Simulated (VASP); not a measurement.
A run of VASP 6.6.1:

INCAR

```
SYSTEM = CdTe
PREC = Accurate
ENCUT = 500
EDIFF = 1E-6
ISMEAR = 0
SIGMA = 0.02
LREAL = .False.
LASPH = .True.
NELM = 120
ALGO = Normal
ISIF = 2
LWAVE = .False.
LCHARG = .False.
GGA = PE
NBANDS = 16
GGA_COMPAT = .False.
```

File KPOINTS:

```
regular mesh
0
Gamma
  10 10 10
  0 0 0
```

File POSCAR:

```
CdTe
1.0
    0.0000000000      3.2070809946      3.2070809946
    3.2070809946      0.0000000000      3.2070809946
    3.2070809946      3.2070809946      0.0000000000
Cd Te
1 1
Direct
    0.0000000000      0.0000000000      0.0000000000
    0.2500000000      0.2500000000      0.2500000000
```

Potentials or basis: VASP PAW PBE potentials, release 64 (Cd, Te).

Launch:

```bash
$ cat potpaw_PBE.64/Cd/POTCAR potpaw_PBE.64/Te/POTCAR > POTCAR
$ mpirun -np 1 vasp_std > vasp.out
```

Hardware: 1 thread of Intel Xeon 8481C (shared host).

Problem. How long does it take, and how much memory?

Solution. Run time: 89 s on 1 thread of Intel Xeon 8481C, with other jobs on the host, peak memory 0.23 GiB. Counts: scf iterations 12, k points 47.
